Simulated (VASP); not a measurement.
Write the native input for VASP 6.6.1 that does the following.

| Property | Result |
| --- | --- |
| Task | single point |
| Functional | PBEsol |
| Potentials or basis | VASP PAW PBE potentials, release 64 (Sn_d) |
| Cutoff | 520 eV |
| k mesh | 20 × 20 × 20 |
| Occupations | gaussian, width 0.15 eV |
| Spin | no spin polarisation |
| Dipole correction | no |
| Further INCAR settings | ALGO = Fast; EDIFF = 1e-07; NBANDS = 13 |

The structure of Sn lies in POSCAR:

```
Sn
1.0
   -1.6932474938      1.7431743938      2.3383420000
    1.6932474938     -1.7431743938      2.3383420000
    1.7598305062      1.8079196062     -2.3383420000
Sn
1
Direct
    0.0000000000      0.0000000000      0.0000000000
```

This cell differs from its parent crystal: strain +0.0375 x Voigt [0, 0, 0, 0, 0, 1].

One way to write it, as run:

INCAR

```
SYSTEM = Sn
PREC = Accurate
ENCUT = 520
EDIFF = 1E-7
ISMEAR = 0
SIGMA = 0.15
LREAL = .False.
LASPH = .True.
NELM = 100
ALGO = Fast
ISIF = 2
LWAVE = .False.
LCHARG = .False.
GGA = PS
NBANDS = 13
```

KPOINTS

```
Automatic mesh
0
Gamma
  20 20 20
  0 0 0
```

Potentials or basis: VASP PAW PBE potentials, release 64 (Sn_d).

Run with:

```console
$ cat potpaw_PBE.64/Sn_d/POTCAR > POTCAR
$ mpirun -np 1 vasp_std > vasp.out
```

It gave:

```json
{
  "Pressure": "-3.7 GPa",
  "Band gap on the k mesh": "zero (bands 7 and 8 overlap by 9.06 eV)"
}
```

Caveat: the cell differs from its parent crystal (strain +0.0375 x Voigt [0, 0, 0, 0, 0, 1]); the cell stands under tension; the PAW data sets were made with another functional, which shifts forces and pressure a little; spin-orbit coupling is left out, which moves the levels of the heavy elements.

It took 10 min on 1 thread of Intel(R) Xeon(R) Platinum 8488C (Sapphire Rapids), on a shared host, peak memory 0.77 GiB.
